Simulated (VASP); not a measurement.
# BeB15N15 (a cell with a defect) in VASP: notebook

BeB15N15 (a cell with a defect) is run at these levels: LDA, r2SCAN; tasks: single point.

Program: VASP 6.6.1. These are calculated values, not measurements. Logs are shortened: lines on timing, memory, paths and dates and some standing lists are left out, and cuts for length are marked.

### Step 1. The cell of the first run

The cell holds a defect, 31 atoms: a = 6.277 Å, b = 6.277 Å, c = 6.277 Å, α = 109.47°, β = 109.47°, γ = 109.47°.

### Step 2. Single point, LDA

Contents of INCAR:

```
PREC     = Accurate       # precision mode
ENCUT    = 520            # plane-wave cutoff, eV
EDIFF    = 1E-6           # SCF threshold, eV
ISMEAR   = -1             # smearing method
SIGMA    = 0.01           # smearing width, eV
LREAL    = Auto         
LASPH    = T              # aspherical terms in the spheres
NELM     = 120            # most SCF steps
ALGO     = Normal         # electronic algorithm
ISIF     = 2              # what is computed and relaxed
LWAVE    = F              # write WAVECAR
LCHARG   = F              # write CHGCAR
NBANDS   = 82             # bands
NELECT   = 120.0        
GGA_COMPAT= F
```

Contents of KPOINTS:

```
Automatic mesh
0
Gamma
  1 1 1
  0.25 0.25 0.25
```

Contents of POSCAR:

```
BeB15N15
1.0
   -3.6241103844      3.6241103844     -3.6241103844
    3.6241103844      3.6241103844      3.6241103844
    3.6241103844     -3.6241103844     -3.6241103844
B Be N
15 1 15
Direct
    0.0007230840     -0.0013911302     -0.0580701486
    0.0054685876      0.2520473403      0.7461810319
    0.0054768392      0.4962593213      0.5019861473
    0.0007224056      0.6919951890      0.2485362962
    0.2541647241      0.0033516900      0.7461851100
    0.2541676875      0.4962533843      0.2532893083
    0.2427476426      0.7465371178     -0.0035263869
    0.4983679018      0.0033541604      0.5019825226
    0.4983614007      0.2520466493      0.2532843568
    0.5009628994      0.4988495278      0.0048467296
    0.5009695966      0.7549238415      0.7487839166
    0.6941169625     -0.0013898149      0.2485381506
    0.7486586716      0.2406317664     -0.0035248347
    0.7570335216      0.4988503205      0.7487789610
    0.7486561021      0.7465381001      0.4905602795
    0.2978627859      0.2957478271      0.5456798832
    0.0000091842      0.2455592563      0.0014939186
    0.0048303528      0.5004592961      0.7503954395
    0.0000097160      0.7515537735      0.4954921287
    0.2476723910     -0.0021101888      0.0014902622
    0.2511311982      0.2490146091      0.7621634349
    0.2511466712      0.5122515763      0.4989600789
    0.2476742808      0.7515598578      0.2478267254
    0.5025830210      0.0027202158      0.7504000535
    0.5143503164      0.2490193823      0.4989511196
    0.5025794627      0.5004609275      0.2526439156
    0.5038665495      0.7518145473      0.0017481975
    0.7536754894     -0.0021089323      0.4954883936
    0.7536838468      0.2455575342      0.2478269665
    0.7539305000      0.5017630895      0.0017466238
    0.7539322862      0.7518155548      0.7516852645
```

Potentials or basis: VASP PAW LDA potentials, release 64 (B, Be, N).

Run with:

```
$ cat potpaw_LDA.64/B/POTCAR potpaw_LDA.64/Be/POTCAR potpaw_LDA.64/N/POTCAR > POTCAR
$ mpirun -np 1 vasp_std > vasp.out
```

OUTCAR:

```text
PREC = Accurate
   ENCUT = 520
   EDIFF = 1E-6
   ISMEAR = -1
   LREAL = Auto
   LASPH = T
   NELM = 120
   ISIF = 2
   NELECT = 120.0

 ion  position               nearest neighbor table
   1  0.001  0.999  0.942-  31 1.47  17 1.47  20 1.47
   2  0.005  0.252  0.746-  21 1.52  18 1.55  28 1.58  17 1.63
   3  0.005  0.496  0.502-  22 1.52  18 1.55  29 1.58  19 1.63
   4  0.001  0.692  0.249-  30 1.47  23 1.47  19 1.47
   5  0.254  0.003  0.746-  21 1.52  24 1.55  19 1.58  20 1.63
   6  0.254  0.496  0.253-  22 1.52  26 1.55  17 1.58  23 1.63
   7  0.243  0.747  0.996-  18 1.53  23 1.56  20 1.56  27 1.62
   8  0.498  0.003  0.502-  25 1.52  24 1.55  23 1.58  28 1.63
   9  0.498  0.252  0.253-  25 1.52  26 1.55  20 1.58  29 1.63
  10  0.501  0.499  0.005-  26 1.55  21 1.55  30 1.59  27 1.59
  11  0.501  0.755  0.749-  24 1.55  22 1.55  31 1.59  27 1.59
  12  0.694  0.999  0.249-  27 1.47  29 1.47  28 1.47
  13  0.749  0.241  0.996-  24 1.53  29 1.56  17 1.56  30 1.62
  14  0.757  0.499  0.749-  18 1.55  25 1.55  31 1.59  30 1.59
  15  0.749  0.747  0.491-  26 1.53  28 1.56  19 1.56  31 1.62
  16  0.298  0.296  0.546-  21 1.58  25 1.58  22 1.58
  17  0.000  0.246  0.001-   1 1.47  13 1.56   6 1.58   2 1.63
  18  0.005  0.500  0.750-   7 1.53  14 1.55   2 1.55   3 1.55
  19  0.000  0.752  0.495-   4 1.47  15 1.56   5 1.58   3 1.63
  20  0.248  0.998  0.001-   1 1.47   7 1.56   9 1.58   5 1.63
  21  0.251  0.249  0.762-   2 1.52   5 1.52  10 1.55  16 1.58
  22  0.251  0.512  0.499-   6 1.52   3 1.52  11 1.55  16 1.58
  23  0.248  0.752  0.248-   4 1.47   7 1.56   8 1.58   6 1.63
  24  0.503  0.003  0.750-  13 1.53  11 1.55   5 1.55   8 1.55
  25  0.514  0.249  0.499-   9 1.52   8 1.52  14 1.55  16 1.58
  26  0.503  0.500  0.253-  15 1.53  10 1.55   9 1.55   6 1.55
  27  0.504  0.752  0.002-  12 1.47  10 1.59  11 1.59   7 1.62
  28  0.754  0.998  0.495-  12 1.47  15 1.56   2 1.58   8 1.63
  29  0.754  0.246  0.248-  12 1.47  13 1.56   3 1.58   9 1.63
  30  0.754  0.502  0.002-   4 1.47  10 1.59  14 1.59  13 1.62
  31  0.754  0.752  0.752-   1 1.47  14 1.59  11 1.59  15 1.62

  LATTYP: Found a body centered cubic cell.
 ALAT       =     7.2482207688

  Lattice vectors:

 A1 = (  -3.6241103844,   3.6241103844,  -3.6241103844)
 A2 = (   3.6241103844,   3.6241103844,   3.6241103844)
 A3 = (   3.6241103844,  -3.6241103844,  -3.6241103844)

Analysis of symmetry for initial positions (statically):
=====================================================================
 Subroutine PRICEL returns:
 Original cell was already a primitive cell.

 Routine SETGRP: Setting up the symmetry group for a
 body centered cubic supercell.

 Subroutine GETGRP returns: Found  2 space group operations
 (whereof  1 operations were pure point group operations)
[... 160 lines left out ...]
   POTIM  = 0.5000    time-step for ionic-motion
   TEBEG  =    0.0;   TEEND  =   0.0 temperature during run
   PSTRESS=    0.0 pullay stress
   NELECT =     120.0000    total number of electrons
   NUPDOWN=      -1.0000    fix difference up-down
   EMIN   =  10.00;   EMAX   =-10.00  energy-range for DOS
   EFERMI =   0.00;   METHOD = LEGACY
   ISMEAR =    -1;   SIGMA  =   0.01  broadening in eV -4-tet -1-fermi 0-gaus
   EFERMI_NEDOS =   21; number of points for ismear=-14 and -15
   IALGO  =     38    algorithm
   IMIX   =      4    mixing-type and parameters
     AMIX     =   0.40;   BMIX     =  1.00
     AMIX_MAG =   1.60;   BMIX_MAG =  1.00
  volume/ion in A,a.u.               =       6.14        41.45
  Fermi-wavevector in a.u.,A,eV,Ry     =   1.403612  2.652443 26.805212  1.970127
  Thomas-Fermi vector in A             =   2.526257
   LORBIT       =      0    0 simple, 1 ext, 2 COOP (PROOUT), +10 PAW based schemes
   GGA     = CA    functional components
   LHFCALC =     F    Hartree Fock is set to
   AEXX    =    0.0000 exact exchange contribution
   IVDW    =     0    specifies the selected vdW correction
   LEPSILON=     F    determine dielectric tensor
   LRPA    =     F    only Hartree local field effects (RPA)
 non-spin polarized calculation
  energy-cutoff  :      520.00
  volume of cell :      190.40
 maximum number of plane-waves:      5072
 NGX is ok and might be reduce to    48

 number of electron     120.0000004 magnetization

 Free energy of the ion-electron system (eV)
  ---------------------------------------------------
  ext. energy  EPLUGINS =         0.00000000
  ---------------------------------------------------
  free energy    TOTEN  =      -307.42855554 eV

  energy without entropy =     -307.42855554  energy(sigma->0) =     -307.42855554

 E-fermi :   6.3724     XC(G=0): -12.6530

 val. band max:        6.1156144843   @ k =   0.2500   0.2500   0.2500
 cond. band min:       8.6779360526   @ k =   0.2500   0.2500   0.2500
 fundamental gap:      2.5623215683
 Fermi energy:         6.3723819709

 k-point     1 :       0.2500    0.2500    0.2500
  band No.  band energies     occupation
      1     -11.7208      2.00000
      2     -11.7207      2.00000
      3     -11.5480      2.00000
      4     -10.8686      2.00000
      5      -8.7312      2.00000
      6      -8.7311      2.00000
[... 64 lines left out ...]
     71      14.8519      0.00000
     72      15.0837      0.00000
 [bands above 72 left out]

------------------------ aborting loop because EDIFF is reached ----------------------------------------

  FORCE on cell =-STRESS in cart. coord.  units (eV):
  Direction    XX          YY          ZZ          XY          YZ          ZX
  --------------------------------------------------------------------------------------
  -------------------------------------------------------------------------------------
  Total      -24.9929957    -24.9929957    -24.9931918     -2.8033829      2.8037187      2.8037198
  in kB     -210.3122908   -210.3122908   -210.3139410    -23.5900448     23.5928699     23.5928798
  external PRESSURE =    -210.3128409 kB  Pullay stress =       0.0000000 kB

 VOLUME and BASIS-vectors are now :
 -----------------------------------------------------------------------------
  energy-cutoff  :      520.00
  volume of cell :      190.40
      direct lattice vectors                 reciprocal lattice vectors
    -3.624110384  3.624110384 -3.624110384     0.000000000  0.137964893 -0.137964893
     3.624110384  3.624110384  3.624110384     0.137964893  0.137964893  0.000000000
     3.624110384 -3.624110384 -3.624110384     0.137964893  0.000000000 -0.137964893

 POSITION                                       TOTAL-FORCE (eV/Angst)
 -----------------------------------------------------------------------------------
      7.03011      0.20803      0.20279        -0.028399      0.027902      0.027847
      3.59787     -1.77098     -1.81061        -0.001706      0.000515      0.011786
      3.59790     -0.00091     -0.04060        -0.001943     -0.012263     -0.000881
      3.40597      1.60976      1.60453        -0.028160     -0.028160     -0.028124
      1.79528     -1.77099     -3.61323        -0.011876      0.001187      0.001692
      1.79529      1.80166     -0.04060        -0.012263     -0.001943     -0.000881
[... 23 lines left out ...]
     -0.90755      4.54444     -0.92021        -0.030692     -0.030692     -0.039485
      2.71652      2.73281     -2.73186        -0.029699      0.038964      0.030452
 -----------------------------------------------------------------------------------
    total drift:                                0.044167     -0.054642      0.003813

  FREE ENERGIE OF THE ION-ELECTRON SYSTEM (eV)
  ---------------------------------------------------
  free  energy   TOTEN  =      -307.4285555400 eV

  energy  without entropy=     -307.4285555400  energy(sigma->0) =     -307.42855554
```

stdout:

```text
POSCAR found type information on POSCAR B BeN
 POSCAR found :  3 types and      31 ions
 scaLAPACK will be used
 LDA part: xc-table for (Slater(with rela. corr.)+CA(PZ))
 , standard interpolation
 POSCAR, INCAR and KPOINTS ok, starting setup
 FFT: planning ... GRIDC
 FFT: planning ... GRID_SOFT
 FFT: planning ... GRID
 WAVECAR not read
 entering main loop
 the old and the new charge density differ
 old charge density:   122.00000 new  120.00000
    0.264E+01
```

Run time: 41 s. Hardware: 1 thread of Intel Xeon 8481C, shared host; peak memory 0.26 GiB.

What came out:

- Free energy: -307.4286 eV
- Largest force: 0.088 eV/Å

Forces on the atoms (eV/Å):
```
B   -0.028  0.028  0.028
B   -0.002  0.001  0.012
B   -0.002 -0.012 -0.001
B   -0.028 -0.028 -0.028
B   -0.012  0.001  0.002
B   -0.012 -0.002 -0.001
B    0.002 -0.003  0.003
B    0.001 -0.012  0.002
B    0.001 -0.002  0.012
B   -0.004  0.017  0.004
B   -0.004 -0.004 -0.018
B    0.028 -0.028  0.028
B   -0.004 -0.004 -0.001
B    0.017 -0.004  0.004
B   -0.003  0.002  0.003
Be   0.039  0.039 -0.038
N   -0.030  0.028  0.028
N    0.004  0.001 -0.001
N   -0.030 -0.027 -0.027
N   -0.028  0.027  0.030
N    0.059 -0.029 -0.059
N    0.058  0.058  0.028
N   -0.027 -0.030 -0.027
N    0.001  0.001 -0.004
N   -0.029  0.059 -0.059
N    0.001  0.004 -0.001
N    0.039 -0.030  0.030
N    0.027 -0.028  0.030
N    0.028 -0.030  0.028
N   -0.031 -0.031 -0.039
N   -0.030  0.039  0.030
```

Levels at points of the mesh, in eV from the Fermi level:
```csv
k point,band 57,band 58,band 59,band 60,band 61,band 62,band 63,band 64
"(0.25, 0.25, 0.25)",-0.82,-0.72,-0.26,-0.26,2.31,5.15,5.15,6.66
```

Caveat: the k points lie up to 1.23 Å⁻¹ apart, too coarse for converged energies, forces and pressures; the cell carries a net charge on a neutralising background, which shifts energy and pressure; the cell is charged against a uniform background, so pressure and absolute levels hang on convention.

(Continued in part 2 of 2.)
